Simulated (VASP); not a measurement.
A run of VASP 6.6.1:

Contents of INCAR:

```
ALGO     = Normal         # electronic algorithm
EDIFF    = 1E-6           # SCF threshold, eV
ENCUT    = 520            # plane-wave cutoff, eV
GGA      = PE             # functional
ISIF     = 2              # what is computed and relaxed
ISMEAR   = -1             # smearing method
ISPIN    = 2              # spin polarisation
LASPH    = True           # aspherical terms in the spheres
LCHARG   = False          # write CHGCAR
LMAXMIX  = 4              # l up to which the mixer works
LORBIT   = 11             # projections on sites
LREAL    = False          # projectors in reciprocal space
LWAVE    = False          # write WAVECAR
MAGMOM   = 1 1            # initial moments
NBANDS   = 21             # bands
NELM     = 150            # most SCF steps
PREC     = Accurate       # precision mode
SIGMA    = 0.1            # smearing width, eV
```

KPOINTS

```
k-points
0
Gamma
  20 20 20
```

File POSCAR:

```
Ni
1.0
   -1.9326067424      1.9326067424      1.0464114148
    1.9326067424     -1.9326067424      1.0464114148
    1.9326067424      1.9326067424     -1.0464114148
Ni
2
Direct
   -0.3750000000     -0.1250000000     -0.2500000000
    0.3750000000      0.1250000000      0.2500000000
```

Potentials or basis: VASP PAW PBE potentials, release 64 (Ni).

Command:

```sh
$ cat potpaw_PBE.64/Ni/POTCAR > POTCAR
$ mpirun -np 1 vasp_std > vasp.out
```

Hardware: 1 thread of Intel(R) Xeon(R) Processor (Emerald Rapids), with other jobs on the host.

Question: How long does it take, and how much memory?

Answer: Run time: 5.5 min on 1 thread of Intel(R) Xeon(R) Processor (Emerald Rapids), with other jobs on the host, peak memory 0.39 GiB. Counts: scf iterations 14, k points 641.
